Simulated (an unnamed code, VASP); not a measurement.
**Two plane-wave programs on CuO**

```
CELL_PARAMETERS angstrom
2.34185 -1.71130 0.00000
2.34185 1.71130 0.00000
-0.85003 0.00000 5.05787
ATOMIC_POSITIONS crystal
Cu 0.50000 0.00000 0.50000
Cu 0.00000 0.50000 0.00000
O 0.41840 0.58160 0.75000
O 0.58160 0.41840 0.25000
```

Alike in both runs: task single point; functional PBE; k mesh 10 × 10 × 5; occupations gaussian, width 0.03 eV; no spin polarisation.

```csv
,VASP,unnamed code
version,VASP 6.6.1,unnamed code
potentials or method,"VASP PAW PBE potentials, release 64 (Cu_sv_GW, O)",unnamed-code PAW
plane-wave cutoff (eV),820,420
valence electrons in the cell,50,50
```

VASP gave:

```
gap on the k mesh at the Fermi level (eV)                     : none
pressure (GPa)                                                : 4.8
traceless stress, the component that is largest in VASP (GPa) : -1.25
rms of the force components (eV/Å)                            : 0.103
```

Question: Which values does the unnamed code return?

Answer: gap on the k mesh at the Fermi level (eV): none; pressure (GPa): 5.7; traceless stress, the component that is largest in VASP (GPa): -1.27; rms of the force components (eV/Å): 0.107.

Atom by atom the forces differ by 0.003 eV/Å (rms over components). A gap of «none» marks a metal or a gap that the smearing closes. With one functional, cell and mesh, what is left measures potentials, basis and numerics.

Cost of the runs:

|  | VASP | unnamed code |
| --- | --- | --- |
| wall time | not given | 9.5 s |
| run on | 1 core | 2 threads |
| processor | AMD EPYC 7571 | Intel Xeon at 2.5 GHz (Skylake/Cascade Lake) |
| launch command | `mpirun -np 1 vasp_std > vasp.out` | `dft run input.yaml --threads 2 --pin off --max-ram 5632MiB --backend cpu --events-out ev --progress --plain --runs-dir out` |

Each run was timed once on a shared host, so it is rough. A time includes anything else that the run computed. The unnamed code was a development build. These times show the scale of the cost.
